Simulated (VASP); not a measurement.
# LiCr3 (Pm-3m) in VASP: further runs

The runs below take LiCr3 through single point, relaxation of cell and atoms, with PBE.

All numbers are computed with VASP 6.6.1; they aren't measurements. Logs are shortened: lines on timing, memory, paths and dates and some standing lists are left out, and cuts for length are marked.

## 1. The cell of the first run

The structure is cubic, space group Pm-3m (No. 221). The conventional cell has a = 3.577 Å, b = 3.577 Å, c = 3.577 Å, α = 90.00°, β = 90.00°, γ = 90.00°. Within 3.3 Å of Li (site symmetry m-3m) lie 12 Cr at 2.53 Å. Within 3.3 Å of Cr (site symmetry 4/mmm) lie 4 Li at 2.53 Å and 8 Cr at 2.53 Å.

## 2. Single point, PBE

INCAR

```
PREC     = Accurate       # precision mode
ENCUT    = 520            # plane-wave cutoff, eV
EDIFF    = 1E-7           # SCF threshold, eV
ISMEAR   = 0              # smearing method
SIGMA    = 0.1            # smearing width, eV
LREAL    = False          # projectors in reciprocal space
LASPH    = True           # aspherical terms in the spheres
NELM     = 60             # most SCF steps
ALGO     = Fast           # electronic algorithm
ISIF     = 2              # what is computed and relaxed
LWAVE    = False          # write WAVECAR
LCHARG   = False          # write CHGCAR
GGA      = PE             # functional
NBANDS   = 28             # bands
```

KPOINTS

```
Automatic mesh
0
Gamma
  14 14 14
```

POSCAR

```
LiCr3
1.0
    3.5767435929      0.0000000000      0.0000000000
    0.0000000000      3.5767435929      0.0000000000
    0.0000000000      0.0000000000      3.5767435929
Li Cr
1 3
Direct
    0.0000000000      0.0000000000      0.0000000000
    0.0000000000      0.5000000000      0.5000000000
    0.5000000000      0.0000000000      0.5000000000
    0.5000000000      0.5000000000      0.0000000000
```

Potentials or basis: VASP PAW PBE potentials, release 64 (Li_sv, Cr_pv).

On the command line:

```bash
$ cat potpaw_PBE.64/Li_sv/POTCAR potpaw_PBE.64/Cr_pv/POTCAR > POTCAR
$ mpirun -np 1 vasp_std > vasp.out
```

OUTCAR:

```text
PREC = Accurate
   ENCUT = 520
   EDIFF = 1E-7
   ISMEAR = 0
   LREAL = False
   LASPH = True
   NELM = 60
   ISIF = 2
   GGA = PE

 ion  position               nearest neighbor table
   1  0.000  0.000  0.000-   2 2.53   3 2.53   4 2.53   2 2.53   3 2.53   2 2.53   4 2.53   2 2.53
                             3 2.53   4 2.53   3 2.53   4 2.53
   2  0.000  0.500  0.500-   1 2.53   3 2.53   4 2.53   1 2.53   4 2.53   1 2.53   3 2.53   1 2.53
                             3 2.53   4 2.53   4 2.53   3 2.53
   3  0.500  0.000  0.500-   1 2.53   2 2.53   4 2.53   1 2.53   4 2.53   2 2.53   4 2.53   4 2.53
                             1 2.53   2 2.53   1 2.53   2 2.53
   4  0.500  0.500  0.000-   1 2.53   2 2.53   3 2.53   2 2.53   3 2.53   1 2.53   3 2.53   3 2.53
                             1 2.53   2 2.53   2 2.53   1 2.53

  LATTYP: Found a simple cubic cell.
 ALAT       =     3.5767435929

  Lattice vectors:

 A1 = (   3.5767435929,   0.0000000000,   0.0000000000)
 A2 = (   0.0000000000,   3.5767435929,   0.0000000000)
 A3 = (   0.0000000000,   0.0000000000,   3.5767435929)

Analysis of symmetry for initial positions (statically):
=====================================================================
 Subroutine PRICEL returns:
 Original cell was already a primitive cell.

 Routine SETGRP: Setting up the symmetry group for a
 simple cubic supercell.

 Subroutine GETGRP returns: Found 48 space group operations
 (whereof 48 operations were pure point group operations)
 out of a pool of 48 trial point group operations.

The static configuration has the point symmetry O_h .

Analysis of symmetry for dynamics (positions and initial velocities):
=====================================================================
 Subroutine PRICEL returns:
 Original cell was already a primitive cell.

 Routine SETGRP: Setting up the symmetry group for a
 simple cubic supercell.

 Subroutine GETGRP returns: Found 48 space group operations
 (whereof 48 operations were pure point group operations)
 out of a pool of 48 trial point group operations.

The dynamic configuration has the point symmetry O_h .

 Subroutine INISYM returns: Found 48 space group operations
 (whereof 48 operations are pure point group operations),
 and found     1 'primitive' translations

----------------------------------------------------------------------------------------

                                     Primitive cell

  volume of cell :      45.7576

  direct lattice vectors                    reciprocal lattice vectors
     3.576743593  0.000000000  0.000000000     0.279583922  0.000000000  0.000000000
     0.000000000  3.576743593  0.000000000     0.000000000  0.279583922  0.000000000
     0.000000000  0.000000000  3.576743593     0.000000000  0.000000000  0.279583922

  length of vectors
     3.576743593  3.576743593  3.576743593     0.279583922  0.279583922  0.279583922

  position of ions in fractional coordinates (direct lattice)
     0.000000000  0.000000000  0.000000000
     0.000000000  0.500000000  0.500000000
     0.500000000  0.000000000  0.500000000
     0.500000000  0.500000000  0.000000000

  ion indices of the primitive-cell ions
   primitive index   ion index
                 1           1
                 2           2
                 3           3
                 4           4

----------------------------------------------------------------------------------------

 KPOINTS: Automatic mesh

Automatic generation of k-mesh.
 Grid dimensions read from file:
 generate k-points for:   14   14   14

 Generating k-lattice:

  Cartesian coordinates                     Fractional coordinates (reciprocal lattice)
     0.019970280  0.000000000  0.000000000     0.071428571  0.000000000  0.000000000
     0.000000000  0.019970280  0.000000000     0.000000000  0.071428571  0.000000000
     0.000000000  0.000000000  0.019970280     0.000000000  0.000000000  0.071428571

  Length of vectors
     0.019970280  0.019970280  0.019970280

  Shift w.r.t. Gamma in fractional coordinates (k-lattice)
     0.000000000  0.000000000  0.000000000

 Subroutine IBZKPT returns following result:
 ===========================================

 Found    120 irreducible k-points:

 Following reciprocal coordinates:
            Coordinates               Weight
  0.000000  0.000000  0.000000      1.000000
  0.071429  0.000000  0.000000      6.000000
  0.142857  0.000000  0.000000      6.000000
  0.214286  0.000000  0.000000      6.000000
  0.285714  0.000000  0.000000      6.000000
  0.357143  0.000000  0.000000      6.000000
[... 16 lines left out ...]
  0.285714  0.214286  0.000000     24.000000
  0.357143  0.214286  0.000000     24.000000
 [... further k-points ...]
   k-points           NKPTS =    120   k-points in BZ     NKDIM =    120   number of bands    NBANDS=     28
   number of dos      NEDOS =    301   number of ions     NIONS =      4
   total plane-waves  NPLWV =  21952
   dimension x,y,z NGX =    28 NGY =   28 NGZ =   28
   dimension x,y,z NGXF=    56 NGYF=   56 NGZF=   56
   ions per type =               1   3
   NGX,Y,Z   is equivalent  to a cutoff of  13.01, 13.01, 13.01 a.u.
   NGXF,Y,Z  is equivalent  to a cutoff of  26.03, 26.03, 26.03 a.u.
 SYSTEM =  unknown system
   PREC   = accura    normal or accurate (medium, high low for compatibility)
   ISTART =      0    job   : 0-new  1-cont  2-samecut
   ICHARG =      2    charge: 1-file 2-atom 10-const
   ISPIN  =      1    spin polarized calculation?
   LNONCOLLINEAR =      F non collinear calculations
   LSORBIT =      F    spin-orbit coupling
   LASPH  =      T    aspherical Exc in radial PAW
   ENCUT  =  520.0 eV  38.22 Ry    6.18 a.u.   6.65  6.65  6.65*2*pi/ulx,y,z
   NELM   =     60;   NELMIN=  2; NELMDL= -5     # of ELM steps
   EDIFF  = 0.1E-06   stopping-criterion for ELM
   LREAL  =      F    real-space projection
   EDIFFG = 0.1E-05   stopping-criterion for IOM
   NSW    =      0    number of steps for IOM
   IBRION =     -1    ionic relax: 0-MD 1-quasi-New 2-CG
   NFREE  =      0    steps in history (QN), initial steepest desc. (CG)
   ISIF   =      2    stress and relaxation
   ISYM   =      2    0-nonsym 1-usesym 2-fastsym
   POTIM  = 0.5000    time-step for ionic-motion
   TEBEG  =    0.0;   TEEND  =   0.0 temperature during run
   PSTRESS=    0.0 pullay stress
   NELECT =      39.0000    total number of electrons
   NUPDOWN=      -1.0000    fix difference up-down
   EMIN   =  10.00;   EMAX   =-10.00  energy-range for DOS
   EFERMI =   0.00;   METHOD = LEGACY
   ISMEAR =     0;   SIGMA  =   0.10  broadening in eV -4-tet -1-fermi 0-gaus
   EFERMI_NEDOS =   21; number of points for ismear=-14 and -15
   IALGO  =     68    algorithm
   IMIX   =      4    mixing-type and parameters
     AMIX     =   0.40;   BMIX     =  1.00
     AMIX_MAG =   1.60;   BMIX_MAG =  1.00
  volume/ion in A,a.u.               =      11.44        77.20
  Fermi-wavevector in a.u.,A,eV,Ry     =   1.552179  2.933194 32.779981  2.409261
  Thomas-Fermi vector in A             =   2.656592
   LORBIT       =      0    0 simple, 1 ext, 2 COOP (PROOUT), +10 PAW based schemes
   GGA     = PE    functional components
   LHFCALC =     F    Hartree Fock is set to
   AEXX    =    0.0000 exact exchange contribution
   IVDW    =     0    specifies the selected vdW correction
   LEPSILON=     F    determine dielectric tensor
   LRPA    =     F    only Hartree local field effects (RPA)
 non-spin polarized calculation
 RMM-DIIS sequential band-by-band and
 Gauss-broadening in eV      SIGMA  =   0.10
  energy-cutoff  :      520.00
  volume of cell :       45.76
 maximum number of plane-waves:      1253
 NGX is ok and might be reduce to    28
   NGX = 13   NGY = 13   NGZ = 13

 number of electron      38.9999991 magnetization

 Free energy of the ion-electron system (eV)
  ---------------------------------------------------
  ext. energy  EPLUGINS =         0.00000000
  ---------------------------------------------------
  free energy    TOTEN  =       -28.31832453 eV

  energy without entropy =      -28.30244018  energy(sigma->0) =      -28.31038235

 E-fermi :   8.5844     XC(G=0): -12.5499

 val. band max:        8.5818787336   @ k =   0.3571   0.2857   0.0714
 cond. band min:       8.5907982320   @ k =   0.2143   0.0714   0.0714
 fundamental gap:      0.0089194985
 Fermi energy:         8.5844240391

 k-point     1 :       0.0000    0.0000    0.0000
  band No.  band energies     occupation
      1     -35.4221      2.00000
      2     -34.5319      2.00000
      3     -34.5319      2.00000
      4     -34.5319      2.00000
      5     -34.1377      2.00000
      6     -34.1377      2.00000
[... 20 lines left out ...]
     27      11.9457      0.00000
     28      11.9457      0.00000

 k-point     2 :       0.0714    0.0000    0.0000
  band No.  band energies     occupation
      1     -35.4231      2.00000
      2     -34.5274      2.00000
      3     -34.5274      2.00000
      4     -34.5242      2.00000
      5     -34.1391      2.00000
      6     -34.1391      2.00000
[... 20 lines left out ...]
     27      11.7655      0.00000
     28      12.3919      0.00000

 k-point     3 :       0.1429    0.0000    0.0000
  band No.  band energies     occupation
      1     -35.4261      2.00000
      2     -34.5143      2.00000
      3     -34.5143      2.00000
      4     -34.5016      2.00000
      5     -34.1436      2.00000
      6     -34.1436      2.00000
[... 20 lines left out ...]
     27      11.4919      0.00000
     28      13.0786      0.00000

 k-point     4 :       0.2143    0.0000    0.0000
  band No.  band energies     occupation
      1     -35.4302      2.00000
      2     -34.4940      2.00000
      3     -34.4940      2.00000
      4     -34.4654      2.00000
      5     -34.1514      2.00000
      6     -34.1514      2.00000
[... 20 lines left out ...]
     27      11.4923      0.00000
     28      13.8479      0.00000

 k-point     5 :       0.2857    0.0000    0.0000
  band No.  band energies     occupation
      1     -35.4344      2.00000
      2     -34.4689      2.00000
      3     -34.4689      2.00000
      4     -34.4175      2.00000
      5     -34.1627      2.00000
      6     -34.1627      2.00000
[... 20 lines left out ...]
     27      11.4928      0.00000
     28      14.6825      0.00000

 k-point     6 :       0.3571    0.0000    0.0000
  band No.  band energies     occupation
      1     -35.4382      2.00000
      2     -34.4430      2.00000
      3     -34.4430      2.00000
      4     -34.3602      2.00000
      5     -34.1765      2.00000
      6     -34.1765      2.00000
[... 463 lines left out ...]
      5     -34.2093      2.00000
      6     -34.2001      2.00000
[... 20 lines left out ...]
     27      11.1652      0.00000
     28      16.0159      0.00000

 k-point    22 :       0.2143    0.2143    0.0000
  band No.  band energies     occupation
      1     -35.4353      2.00000
      2     -34.5090      2.00000
      3     -34.4544      2.00000
      4     -34.3757      2.00000
      5     -34.2278      2.00000
      6     -34.1594      2.00000
[... 20 lines left out ...]
     27      11.8983      0.00000
     28      12.8173      0.00000

 k-point    23 :       0.2857    0.2143    0.0000
  band No.  band energies     occupation
      1     -35.4381      2.00000
      2     -34.4986      2.00000
      3     -34.4278      2.00000
      4     -34.3355      2.00000
      5     -34.2611      2.00000
      6     -34.1670      2.00000
[... 20 lines left out ...]
     27      11.4843      0.00000
     28      13.1674      0.00000

 k-point    24 :       0.3571    0.2143    0.0000
  band No.  band energies     occupation
      1     -35.4405      2.00000
      2     -34.4804      2.00000
      3     -34.3997      2.00000
      4     -34.3161      2.00000
      5     -34.2751      2.00000
      6     -34.1776      2.00000
[... 20 lines left out ...]
     27      10.9532      0.00000
     28      13.7399      0.00000

 [... further k-points ...]

------------------------ aborting loop because EDIFF is reached ----------------------------------------

  FORCE on cell =-STRESS in cart. coord.  units (eV):
  Direction    XX          YY          ZZ          XY          YZ          ZX
  --------------------------------------------------------------------------------------
  -------------------------------------------------------------------------------------
  Total       -0.0658737     -0.0658737     -0.0658737      0.0000000      0.0000000     -0.0000000
  in kB       -2.3065311     -2.3065311     -2.3065311      0.0000000      0.0000000     -0.0000000
  external PRESSURE =      -2.3065311 kB  Pullay stress =       0.0000000 kB

 VOLUME and BASIS-vectors are now :
 -----------------------------------------------------------------------------
  energy-cutoff  :      520.00
  volume of cell :       45.76
      direct lattice vectors                 reciprocal lattice vectors
     3.576743593  0.000000000  0.000000000     0.279583922  0.000000000  0.000000000
     0.000000000  3.576743593  0.000000000     0.000000000  0.279583922  0.000000000
     0.000000000  0.000000000  3.576743593     0.000000000  0.000000000  0.279583922

 POSITION                                       TOTAL-FORCE (eV/Angst)
 -----------------------------------------------------------------------------------
      0.00000      0.00000      0.00000         0.000000      0.000000      0.000000
      0.00000      1.78837      1.78837         0.000000      0.000000      0.000000
      1.78837      0.00000      1.78837         0.000000      0.000000      0.000000
      1.78837      1.78837      0.00000         0.000000      0.000000      0.000000
 -----------------------------------------------------------------------------------
    total drift:                                0.000000      0.000000      0.000000

  FREE ENERGIE OF THE ION-ELECTRON SYSTEM (eV)
  ---------------------------------------------------
  free  energy   TOTEN  =       -28.3183245257 eV

  energy  without entropy=      -28.3024401821  energy(sigma->0) =      -28.31038235
```

Run time: 3.9 min. Hardware: 1 thread of Oxide Virtual Turin-like, shared host; peak memory 0.21 GiB.

What came out:

```yaml
Free_energy: -28.3183 eV
Band_gap_on_the_k_mesh: zero (an odd number of electrons rules out a gap without spin polarisation)
```

Caveat: the cutoff is under 1.25 times the usual one of these potentials, so pressure, stress and relaxed cells hold a basis-set (Pulay) error; the run has no spin polarisation. Spin polarisation is off, so any magnetic state and its effect on volume and gap are missing.

## 3. Relaxation of cell and atoms, PBE

This run uses another cell than the first one, of 11.55 Å³/atom.

INCAR

```
SYSTEM = LiCr3
  ALGO = Fast
  EDIFF = 1E-6
  EDIFFG = -0.01
  ENCUT = 600
  GGA = PE
  IBRION = 2
  ISIF = 3
  ISMEAR = 0
  LASPH = .True.
  LCHARG = .False.
  LREAL = .False.
  LWAVE = .False.
  NELM = 100
  NSW = 100
  PREC = Accurate
  SIGMA = 0.1
```

KPOINTS

```
k-points
0
Gamma
  14 14 14
  0 0 0
```

POSCAR

```
LiCr3
1.0
    3.5886738979      0.0000000000      0.0000000000
    0.0000000000      3.5886738979      0.0000000000
    0.0000000000      0.0000000000      3.5886738979
Li Cr
1 3
Direct
    0.0000000000      0.0000000000      0.0000000000
    0.0000000000      0.5000000000      0.5000000000
    0.5000000000      0.0000000000      0.5000000000
    0.5000000000      0.5000000000      0.0000000000
```

Potentials or basis: VASP PAW PBE potentials, release 64 (Li_sv, Cr_pv).

On the command line:

```bash
$ cat potpaw_PBE.64/Li_sv/POTCAR potpaw_PBE.64/Cr_pv/POTCAR > POTCAR
$ mpirun -np 1 vasp_std > vasp.out
```

Run time: 10 min. Hardware: 1 thread of Oxide Virtual Turin-like, shared host; peak memory 0.23 GiB.

Results (log left out):

```
Free energy                           : -28.3197 eV
Relaxed volume                        : 11.42 Å³/atom
Relaxed cell                          : a = 3.575 Å, b = 3.575 Å, c = 3.575 Å, α = 90.00°, β = 90.00°, γ = 90.00°
Space group after relaxing (to 0.1 Å) : Pm-3m (No. 221)
Energy gained by relaxing             : 0.8 meV/atom
Ionic steps                           : 3
Pressure after relaxing               : -0.1 GPa
Band gap on the k mesh                : zero (an odd number of electrons rules out a gap without spin polarisation)
```

The path:
```
step  energy change (eV)  largest force (eV/Å)  pressure (GPa)  volume (Å³)
   1              0.0000                0.0000           -1.91        46.22
   2             -0.0017                0.0000            1.12        45.30
   3             -0.0033                0.0000           -0.10        45.69
```

Final structure:
```
CELL_PARAMETERS angstrom
3.57487 0.00000 0.00000
0.00000 3.57487 0.00000
0.00000 0.00000 3.57487
ATOMIC_POSITIONS crystal
Li 0.00000 0.00000 0.00000
Cr 0.00000 0.50000 0.50000
Cr 0.50000 0.00000 0.50000
Cr 0.50000 0.50000 0.00000
```

Levels at points of the mesh, in eV from the Fermi level:
| k point | band 18 | band 19 | band 20 | band 21 | band 22 | band 23 |
| --- | --- | --- | --- | --- | --- | --- |
| (0.00, 0.00, 0.00) | 0.79 | 0.79 | 0.79 | 1.86 | 1.86 | 3.37 |
| (0.50, 0.00, 0.00) | -0.55 | -0.55 | 0.20 | 0.20 | 0.56 | 0.93 |
| (0.50, 0.50, 0.00) | -1.31 | -0.38 | -0.38 | 0.52 | 0.52 | 0.53 |
| (0.50, 0.50, 0.50) | 0.54 | 0.54 | 0.54 | 0.70 | 0.70 | 0.99 |

Caveat: the cutoff is under 1.25 times the usual one of these potentials, so pressure, stress and relaxed cells hold a basis-set (Pulay) error; the run has no spin polarisation. Spin polarisation is off, so any magnetic state and its effect on volume and gap are missing.
